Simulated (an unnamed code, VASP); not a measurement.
This is a calculation of SiC for VASP 6.6.1.

The input INCAR:

```
SYSTEM = SiC
PREC = Accurate
ENCUT = 600
EDIFF = 1E-6
ISMEAR = -1
SIGMA = 0.05
LREAL = .False.
LASPH = .True.
NELM = 80
ALGO = Normal
ISIF = 3
LWAVE = .False.
LCHARG = .False.
GGA = PS
IBRION = 2
NSW = 80
EDIFFG = -0.005
```

File KPOINTS:

```
Automatic mesh
0
Gamma
  10 10 5
  0 0 0
```

Contents of POSCAR:

```
SiC
1.0
    3.0760000000      0.0000000000      0.0000000000
   -1.5380000000      2.6638941420      0.0000000000
    0.0000000000      0.0000000000      5.0480000000
Si C
2 2
Direct
    0.6666666667      0.3333333333      0.5000000000
    0.3333333333      0.6666666667      0.0000000000
    0.6666666667      0.3333333333      0.8850000000
    0.3333333333      0.6666666667      0.3850000000
```

Potentials or basis: VASP PAW PBE potentials, release 64 (Si, C).

Command:

```sh
$ cat potpaw_PBE.64/Si/POTCAR potpaw_PBE.64/C/POTCAR > POTCAR
$ mpirun -np 1 vasp_std > vasp.out
```

**Question.** Translate it to the unnamed code. Potentials there: all-electron LAPW, scalar-relativistic.

**Answer.** As run (the cutoff follows the program's own potentials):

input.yaml

```yaml
crystal:
  lattice:
    - [3.076, 0.0, 0.0]
    - [-1.538, 2.663894142, 0.0]
    - [0.0, 0.0, 5.048]
  atoms:
    - { symbol: Si, position: [0.6666666667, 0.3333333333, 0.5] }
    - { symbol: Si, position: [0.3333333333, 0.6666666667, 0.0] }
    - { symbol: C, position: [0.6666666667, 0.3333333333, 0.885] }
    - { symbol: C, position: [0.3333333333, 0.6666666667, 0.385] }
kpoints:
  mp_grid: { grid: [10, 10, 5] }
scf:
  occupations: { method: fermi_dirac, width: 0.05 }
hamiltonian:
  xc: pbesol
  pseudopotentials: { kind: all_electron, lapw: { basis_error: 0.002 } }
output:
  forces: true
  stress: true
relax:
  f_tol: 0.005
  max_steps: 60
  cell: {}
```

Potentials or basis: all-electron LAPW, scalar-relativistic.

Launch:

```console
$ dft run input.yaml --threads 2 --pin off --max-ram 8192MiB --backend cpu --events-out ev --progress --plain --runs-dir out
```

Both were run:

|  | VASP | unnamed code | unnamed code less VASP |
| --- | --- | --- | --- |
| relaxed volume (Å³/atom) | 10.35 | 10.34 | -0.014 |
| relaxed length of the cell vector where the two differ most in proportion (Å) | 3.077 | 3.076 | -0.0014 |

VASP's potentials were made for PBE, not for PBEsol. The unnamed code ran all-electron here, and VASP with PAW potentials.

Time and hardware:

- unnamed code: 35 s of wall time on 2 threads of an Arm Neoverse V2, started by `dft run input.yaml --threads 2 --pin off --max-ram 8192MiB --backend cpu --events-out ev --progress --plain --runs-dir out`.

Each run was timed once on a shared host, so it is rough. The unnamed code's time covers its whole relaxation, of 6 steps. The unnamed code was a development build.
